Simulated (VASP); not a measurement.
# AlNi (Pm) in VASP: a series of runs

The runs below take AlNi through single point, with PBE.

Everything below comes from runs of VASP 6.6.1. Logs are shortened: lines on timing, memory, paths and dates and some standing lists are left out, and cuts for length are marked.

### 1 The cell of the first run

The structure is monoclinic, space group Pm (No. 6). The conventional cell has a = 2.889 Å, b = 2.889 Å, c = 2.900 Å, α = 90.00°, β = 90.00°, γ = 90.00°. Al (site symmetry m) has 8 Ni at 2.41 to 2.61 Å and 6 Al at 2.89 to 2.90 Å within 3.2 Å. Within 3.2 Å of Ni (site symmetry m) lie 8 Al at 2.41 to 2.61 Å and 6 Ni at 2.89 to 2.90 Å.

### 2 Single point, PBE (atoms displaced along several vibrational modes)

File INCAR:

```
ALGO     = Fast           # electronic algorithm
EDIFF    = 1E-6           # SCF threshold, eV
ENCUT    = 520            # plane-wave cutoff, eV
GGA      = PE             # functional
ISIF     = 2              # what is computed and relaxed
ISMEAR   = 0              # smearing method
LASPH    = T              # aspherical terms in the spheres
LCHARG   = F              # write CHGCAR
LREAL    = F              # projectors in reciprocal space
LWAVE    = F              # write WAVECAR
NBANDS   = 14             # bands
NELM     = 80             # most SCF steps
PREC     = Accurate       # precision mode
SIGMA    = 0.15           # smearing width, eV
```

File KPOINTS:

```
k-points
0
Gamma
  16 16 16
```

File POSCAR:

```
AlNi
1.0
    2.0426321522     -2.0425983492      0.0000000000
    2.0426321522      2.0425983492      0.0000000000
    0.0000000000      0.0000000000      2.9004437222
Al Ni
1 1
Direct
   -0.0138470871      0.0000000000     -0.0275819866
    0.5063655490      0.5000000000      0.5126795250
```

Potentials or basis: VASP PAW PBE potentials, release 64 (Al, Ni).

Command:

```console
> cat potpaw_PBE.64/Al/POTCAR potpaw_PBE.64/Ni/POTCAR > POTCAR
> mpirun -np 1 vasp_std > vasp.out
```

OUTCAR:

```text
EDIFF = 1E-6
   ENCUT = 520
   GGA = PE
   ISIF = 2
   ISMEAR = 0
   LASPH = T
   LREAL = F
   NELM = 80
   PREC = Accurate

 ion  position               nearest neighbor table
   1  0.986  0.000  0.972-   2 2.41   2 2.41   2 2.47   2 2.47   2 2.54   2 2.54   2 2.61   2 2.61

   2  0.506  0.500  0.513-   1 2.41   1 2.41   1 2.47   1 2.47   1 2.54   1 2.54   1 2.61   1 2.61

  LATTYP: Found a base centered orthorhombic cell.
 ALAT       =     4.0851966984
 B/A-ratio  =     1.0000165490
 C/A-ratio  =     0.7099887561

  Lattice vectors:

 A1 = (  -2.0426321522,  -2.0425983492,   0.0000000000)
 A2 = (   2.0426321522,  -2.0425983492,   0.0000000000)
 A3 = (   0.0000000000,   0.0000000000,   2.9004437222)

Analysis of symmetry for initial positions (statically):
=====================================================================
 Subroutine PRICEL returns:
 Original cell was already a primitive cell.

 Routine SETGRP: Setting up the symmetry group for a
 base centered orthorhombic supercell.

 Subroutine GETGRP returns: Found  1 space group operations
 (whereof  1 operations were pure point group operations)
 out of a pool of  8 trial point group operations.

The static configuration has the point symmetry C_1 .

Analysis of symmetry for dynamics (positions and initial velocities):
=====================================================================
 Subroutine PRICEL returns:
 Original cell was already a primitive cell.

 Routine SETGRP: Setting up the symmetry group for a
 base centered orthorhombic supercell.

 Subroutine GETGRP returns: Found  1 space group operations
 (whereof  1 operations were pure point group operations)
 out of a pool of  8 trial point group operations.

The dynamic configuration has the point symmetry C_1 .

 Subroutine INISYM returns: Found  1 space group operations
 (whereof  1 operations are pure point group operations),
 and found     1 'primitive' translations

----------------------------------------------------------------------------------------

                                     Primitive cell

  volume of cell :      24.2029

  direct lattice vectors                    reciprocal lattice vectors
     2.042632152 -2.042598349  0.000000000     0.244782204 -0.244786255  0.000000000
     2.042632152  2.042598349  0.000000000     0.244782204  0.244786255  0.000000000
     0.000000000  0.000000000  2.900443722     0.000000000  0.000000000  0.344774833

  length of vectors
     2.888694190  2.888694190  2.900443722     0.346177177  0.346177177  0.344774833

  position of ions in fractional coordinates (direct lattice)
     0.986152913  0.000000000  0.972418013
     0.506365549  0.500000000  0.512679525

  ion indices of the primitive-cell ions
   primitive index   ion index
                 1           1
                 2           2

----------------------------------------------------------------------------------------

 KPOINTS: k-points

Automatic generation of k-mesh.
 Grid dimensions read from file:
 generate k-points for:   16   16   16

 Generating k-lattice:

  Cartesian coordinates                     Fractional coordinates (reciprocal lattice)
     0.015298888 -0.015299141  0.000000000     0.062500000  0.000000000  0.000000000
     0.015298888  0.015299141  0.000000000     0.000000000  0.062500000  0.000000000
     0.000000000  0.000000000  0.021548427     0.000000000  0.000000000  0.062500000

  Length of vectors
     0.021636074  0.021636074  0.021548427

  Shift w.r.t. Gamma in fractional coordinates (k-lattice)
     0.000000000  0.000000000  0.000000000

 Subroutine IBZKPT returns following result:
 ===========================================

 Found   2052 irreducible k-points:

 Following reciprocal coordinates:
            Coordinates               Weight
  0.000000  0.000000  0.000000      1.000000
  0.062500  0.000000  0.000000      2.000000
  0.000000 -0.062500  0.000000      2.000000
  0.125000  0.000000  0.000000      2.000000
  0.000000 -0.125000  0.000000      2.000000
  0.187500  0.000000  0.000000      2.000000
[... 16 lines left out ...]
  0.250000  0.062500  0.000000      2.000000
 -0.062500 -0.250000  0.000000      2.000000
 [... further k-points ...]
   k-points           NKPTS =   2052   k-points in BZ     NKDIM =   2052   number of bands    NBANDS=     14
   number of dos      NEDOS =    301   number of ions     NIONS =      2
   total plane-waves  NPLWV =  13824
   dimension x,y,z NGX =    24 NGY =   24 NGZ =   24
   dimension x,y,z NGXF=    48 NGYF=   48 NGZF=   48
   ions per type =               1   1
   NGX,Y,Z   is equivalent  to a cutoff of  13.81, 13.81, 13.76 a.u.
   NGXF,Y,Z  is equivalent  to a cutoff of  27.62, 27.62, 27.51 a.u.
 SYSTEM =  unknown system
   PREC   = accura    normal or accurate (medium, high low for compatibility)
   ISTART =      0    job   : 0-new  1-cont  2-samecut
   ICHARG =      2    charge: 1-file 2-atom 10-const
   ISPIN  =      1    spin polarized calculation?
   LNONCOLLINEAR =      F non collinear calculations
   LSORBIT =      F    spin-orbit coupling
   LASPH  =      T    aspherical Exc in radial PAW
   ENCUT  =  520.0 eV  38.22 Ry    6.18 a.u.   5.37  5.37  5.39*2*pi/ulx,y,z
   NELM   =     80;   NELMIN=  2; NELMDL= -5     # of ELM steps
   EDIFF  = 0.1E-05   stopping-criterion for ELM
   LREAL  =      F    real-space projection
   EDIFFG = 0.1E-04   stopping-criterion for IOM
   NSW    =      0    number of steps for IOM
   IBRION =     -1    ionic relax: 0-MD 1-quasi-New 2-CG
   NFREE  =      0    steps in history (QN), initial steepest desc. (CG)
   ISIF   =      2    stress and relaxation
   ISYM   =      2    0-nonsym 1-usesym 2-fastsym
   POTIM  = 0.5000    time-step for ionic-motion
   TEBEG  =    0.0;   TEEND  =   0.0 temperature during run
   PSTRESS=    0.0 pullay stress
   NELECT =      13.0000    total number of electrons
   NUPDOWN=      -1.0000    fix difference up-down
   EMIN   =  10.00;   EMAX   =-10.00  energy-range for DOS
   EFERMI =   0.00;   METHOD = LEGACY
   ISMEAR =     0;   SIGMA  =   0.15  broadening in eV -4-tet -1-fermi 0-gaus
   EFERMI_NEDOS =   21; number of points for ismear=-14 and -15
   IALGO  =     68    algorithm
   IMIX   =      4    mixing-type and parameters
     AMIX     =   0.40;   BMIX     =  1.00
     AMIX_MAG =   1.60;   BMIX_MAG =  1.00
  volume/ion in A,a.u.               =      12.10        81.66
  Fermi-wavevector in a.u.,A,eV,Ry     =   1.330761  2.514774 24.094898  1.770925
  Thomas-Fermi vector in A             =   2.459823
   LORBIT       =      0    0 simple, 1 ext, 2 COOP (PROOUT), +10 PAW based schemes
   GGA     = PE    functional components
   LHFCALC =     F    Hartree Fock is set to
   AEXX    =    0.0000 exact exchange contribution
   IVDW    =     0    specifies the selected vdW correction
   LEPSILON=     F    determine dielectric tensor
   LRPA    =     F    only Hartree local field effects (RPA)
 non-spin polarized calculation
 RMM-DIIS sequential band-by-band and
 Gauss-broadening in eV      SIGMA  =   0.15
  energy-cutoff  :      520.00
  volume of cell :       24.20
 maximum number of plane-waves:       672
 NGX is ok and might be reduce to    24

 number of electron      13.0000000 magnetization

 Free energy of the ion-electron system (eV)
  ---------------------------------------------------
  ext. energy  EPLUGINS =         0.00000000
  ---------------------------------------------------
  free energy    TOTEN  =       -10.49451362 eV

  energy without entropy =      -10.48573416  energy(sigma->0) =      -10.49012389

 E-fermi :   9.8643     XC(G=0): -11.9858

 val. band max:        9.8629305711   @ k =  -0.4375   0.3125   0.5000
 cond. band min:       9.8662112309   @ k =  -0.1250   0.3750  -0.3125
 fundamental gap:      0.0032806598
 Fermi energy:         9.8643367759

 k-point     1 :       0.0000    0.0000    0.0000
  band No.  band energies     occupation
      1      -1.1811      2.00000
      2       6.6764      2.00000
      3       6.6848      2.00000
      4       8.3256      2.00000
      5       8.3380      2.00000
      6       8.3455      2.00000
      7      15.2350      0.00000
      8      15.3681      0.00000
      9      15.3724      0.00000
     10      17.9559      0.00000
     11      17.9893      0.00000
     12      23.2851      0.00000
     13      30.4785      0.00000
     14      30.5143      0.00000

 k-point     2 :       0.0625    0.0000    0.0000
  band No.  band energies     occupation
      1      -1.1096      2.00000
      2       6.6745      2.00000
      3       6.6988      2.00000
      4       8.3017      2.00000
      5       8.3067      2.00000
      6       8.3415      2.00000
      7      14.5646      0.00000
      8      15.3519      0.00000
      9      15.4626      0.00000
     10      17.9684      0.00000
     11      18.6852      0.00000
     12      23.5424      0.00000
     13      29.6771      0.00000
     14      29.8270      0.00000

 k-point     3 :       0.0000   -0.0625    0.0000
  band No.  band energies     occupation
      1      -1.1096      2.00000
      2       6.6725      2.00000
      3       6.7008      2.00000
      4       8.2940      2.00000
      5       8.3138      2.00000
      6       8.3421      2.00000
      7      14.5601      0.00000
      8      15.3467      0.00000
      9      15.4747      0.00000
     10      17.9695      0.00000
     11      18.6803      0.00000
     12      23.5438      0.00000
     13      29.6784      0.00000
     14      29.8435      0.00000
[... 324 lines left out ...]
 k-point    23 :       0.2500    0.0625    0.0000
  band No.  band energies     occupation
      1       0.0168      2.00000
      2       6.3241      2.00000
      3       6.9088      2.00000
      4       7.9212      2.00000
      5       7.9676      2.00000
      6       8.3503      2.00000
      7      10.7483      0.00000
      8      15.8179      0.00000
      9      16.7690      0.00000
     10      18.6263      0.00000
     11      21.7890      0.00000
     12      24.5113      0.00000
     13      25.2741      0.00000
     14      27.5636      0.00000

 k-point    24 :      -0.0625   -0.2500    0.0000
  band No.  band energies     occupation
      1       0.0172      2.00000
      2       6.3227      2.00000
      3       6.9115      2.00000
      4       7.9209      2.00000
      5       7.9644      2.00000
      6       8.3533      2.00000
      7      10.7449      0.00000
      8      15.8217      0.00000
      9      16.7709      0.00000
     10      18.6290      0.00000
     11      21.7711      0.00000
     12      24.5176      0.00000
     13      25.2778      0.00000
     14      27.6213      0.00000

 [... further k-points ...]

------------------------ aborting loop because EDIFF is reached ----------------------------------------

  FORCE on cell =-STRESS in cart. coord.  units (eV):
  Direction    XX          YY          ZZ          XY          YZ          ZX
  --------------------------------------------------------------------------------------
  -------------------------------------------------------------------------------------
  Total        0.2017709      0.2023592      0.0680497      0.0130896     -0.1016602      0.1016492
  in kB       13.3567742     13.3957167      4.5047350      0.8665013     -6.7296754      6.7289453
  external PRESSURE =      10.4190753 kB  Pullay stress =       0.0000000 kB

 VOLUME and BASIS-vectors are now :
 -----------------------------------------------------------------------------
  energy-cutoff  :      520.00
  volume of cell :       24.20
      direct lattice vectors                 reciprocal lattice vectors
     2.042632152 -2.042598349  0.000000000     0.244782204 -0.244786255  0.000000000
     2.042632152  2.042598349  0.000000000     0.244782204  0.244786255  0.000000000
     0.000000000  0.000000000  2.900443722     0.000000000  0.000000000  0.344774833

 POSITION                                       TOTAL-FORCE (eV/Angst)
 -----------------------------------------------------------------------------------
      2.01435     -2.01431      2.82044         0.246256     -0.246290      0.674743
      2.05563     -0.01300      1.48700        -0.246256      0.246290     -0.674743
 -----------------------------------------------------------------------------------
    total drift:                               -0.000261      0.000261     -0.000208

  FREE ENERGIE OF THE ION-ELECTRON SYSTEM (eV)
  ---------------------------------------------------
  free  energy   TOTEN  =       -10.4945136169 eV

  energy  without entropy=      -10.4857341557  energy(sigma->0) =      -10.49012389
```

Wall time 3.3 min (1 thread of Intel Xeon 6975P-C (Granite Rapids), shared host); peak memory 0.76 GiB.

Results:

| Item | Value |
| --- | --- |
| Free energy | -10.4945 eV |
| Pressure | 1.0 GPa |
| Largest force | 0.759 eV/Å |
| Band gap on the k mesh | zero (an odd number of electrons rules out a gap without spin polarisation) |

Forces on the atoms (eV/Å):
```
Al   0.246 -0.246  0.675
Ni  -0.246  0.246 -0.675
```

Stress tensor (GPa, compression positive):
```
 1.34  0.09  0.67
 0.09  1.34 -0.67
 0.67 -0.67  0.45
```

Caveat: the cell differs from its parent crystal (atoms displaced along several vibrational modes). Spin polarisation is off, so any magnetic state and its effect on volume and gap are missing.

### 3 Single point, PBE (atoms displaced along several vibrational modes)

File INCAR:

```
SYSTEM = AlNi
PREC = Accurate ; ENCUT = 520
EDIFF = 1E-7 ; ISMEAR = 0
SIGMA = 0.15 ; LREAL = .False.
LASPH = .True. ; NELM = 100
ALGO = Fast ; ISIF = 2
LWAVE = .False. ; LCHARG = .False.
GGA = PE ; NBANDS = 14
```

File KPOINTS:

```
regular mesh
0
Gamma
  16 16 16
  0 0 0
```

File POSCAR:

```
AlNi
1.0
    2.0426321522     -2.0425983492      0.0000000000
    2.0426321522      2.0425983492      0.0000000000
    0.0000000000      0.0000000000      2.9004437222
Al Ni
1 1
Direct
   -0.0276941742      0.0000000000     -0.0137909933
    0.5127310980      0.5000000000      0.5063397625
```

Potentials or basis: VASP PAW PBE potentials, release 64 (Al, Ni).

Command:

```console
> cat potpaw_PBE.64/Al/POTCAR potpaw_PBE.64/Ni/POTCAR > POTCAR
> mpirun -np 1 vasp_std > vasp.out
```

Wall time 3.4 min (1 thread of Intel Xeon 6975P-C (Granite Rapids), shared host); peak memory 0.77 GiB.

The run converged. Its results:

```
Free energy            : -10.4946 eV
Pressure               : 1.2 GPa
Largest force          : 0.758 eV/Å
Band gap on the k mesh : zero (an odd number of electrons rules out a gap without spin polarisation)
```

Forces on the atoms (eV/Å):
```
Al   0.476 -0.476  0.349
Ni  -0.476  0.476 -0.349
```

Stress tensor (GPa, compression positive):
```
 1.21  0.32  0.67
 0.32  1.22 -0.67
 0.67 -0.67  1.06
```

Levels at points of the mesh, in eV from the Fermi level:
```tsv
k point	band 3	band 4	band 5	band 6	band 7	band 8	band 9	band 10	band 11	band 12
(0.00, 0.00, 0.00)	-3.18	-1.54	-1.53	-1.51	5.36	5.50	5.51	8.09	8.13	13.42
(0.50, 0.00, 0.00)	-2.73	-2.22	-2.21	-1.45	-0.63	8.30	9.82	9.94	10.75	10.89
(0.00, 0.50, 0.00)	-2.71	-2.25	-2.20	-1.44	-0.64	8.29	9.90	10.08	10.68	10.74
(0.50, 0.50, 0.00)	-2.84	-2.76	-2.06	-2.04	-1.00	1.48	2.42	12.11	14.74	14.77
(0.00, 0.00, 0.50)	-2.72	-2.22	-2.20	-1.44	-0.67	8.29	9.99	10.04	10.71	10.81
(0.50, 0.00, 0.50)	-2.87	-2.75	-2.06	-2.04	-1.01	1.45	2.38	12.20	14.99	15.06
(0.00, 0.50, 0.50)	-2.88	-2.88	-2.00	-1.99	-1.01	1.44	2.39	12.23	14.58	14.61
(0.50, 0.50, 0.50)	-4.03	-0.98	-0.97	1.97	1.97	2.03	3.44	4.42	4.43	4.59
```

Caveat: the cell differs from its parent crystal (atoms displaced along several vibrational modes).
